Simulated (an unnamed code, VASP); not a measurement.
Two plane-wave programs on AlP

Contents of INCAR:

```
SYSTEM = AlP
  ALGO = Normal
  DIPOL = 0.5 0.5 0.367
  EDIFF = 1E-6
  ENCUT = 400
  GGA = PE
  GGA_COMPAT = .FALSE.
  IDIPOL = 3
  ISIF = 2
  ISMEAR = 0
  IVDW = 12
  LASPH = .TRUE.
  LCHARG = .FALSE.
  LDIPOL = .TRUE.
  LREAL = .FALSE.
  LWAVE = .FALSE.
  NBANDS = 16
  NELM = 120
  NELMDL = -8
  PREC = Accurate
  SIGMA = 0.05
```

File KPOINTS:

```
k-points
0
G
  9 9 1
  0 0 0
```

POSCAR

```
AlP
1.0
    3.9263056458      0.0000000000      0.0000000000
   -1.9631528229      3.4002804323      0.0000000000
    0.0000000000      0.0000000000     17.5175017991
Al P
2 2
Direct
    0.3333333333      0.6666666667      0.2573854966
    0.3333333333      1.0000000000      0.4776652456
    0.6666666667      0.3333333333      0.2568859448
    0.6666666667      0.6666666667      0.4771656938
```

Input for the unnamed code:

```yaml
crystal:
  lattice:
    - [3.9263056458, 0.0, 0.0]
    - [-1.9631528229, 3.4002804323, 0.0]
    - [0.0, 0.0, 17.5175017991]
  atoms:
    - { symbol: Al, position: [0.3333333333, 0.6666666667, 0.2573854966] }
    - { symbol: P, position: [0.6666666667, 0.3333333333, 0.2568859448] }
    - { symbol: Al, position: [0.3333333333, 1.0, 0.4776652456] }
    - { symbol: P, position: [0.6666666667, 0.6666666667, 0.4771656938] }
basis:
  ecutwfc: 420
kpoints:
  mp_grid: { grid: [9, 9, 1] }
hamiltonian:
  xc: pbe
  pseudopotentials: { kind: paw, paw: { folder: soft_1 } }
  dispersion: d3bj
scf:
  occupations: { method: gaussian, width: 0.05 }
output:
  forces: true
  eigenvalues: true
efield:
  axis: 3
  dipole_correction: true
  ramp_width: 0.04
```

Alike in both runs: task single point; functional PBE; dispersion D3(BJ); k mesh 9 × 9 × 1; occupations gaussian, width 0.05 eV; no spin polarisation.

|  | VASP | unnamed code |
| --- | --- | --- |
| version | VASP 6.6.1 | unnamed code |
| potentials or method | VASP PAW PBE potentials, release 64 (Al, P), cutoff 400 eV | scalar-relativistic, plane waves, PAW |
| valence electrons in the cell | 16 | 16 |

The unnamed code gave:

* gap on the k mesh at the Fermi level (eV): 1.73
* least direct gap on the mesh (eV): 1.73
* rms of the force components (eV/Å): 0.081

What did VASP give for the same quantities?

gap on the k mesh at the Fermi level (eV): 1.73; least direct gap on the mesh (eV): 1.73; rms of the force components (eV/Å): 0.080.

Cost of the runs:

- unnamed code: 16 s of wall time on 1 thread of an Arm Neoverse V1, started by `dft run input.yaml --threads 1 --pin off --max-ram 3072MiB --backend cpu --events-out ev --progress --plain --runs-dir out`.

Each run was timed once on a host shared with other jobs, which can slow it. A run may also have computed things that aren't shown. The unnamed code was a development build.
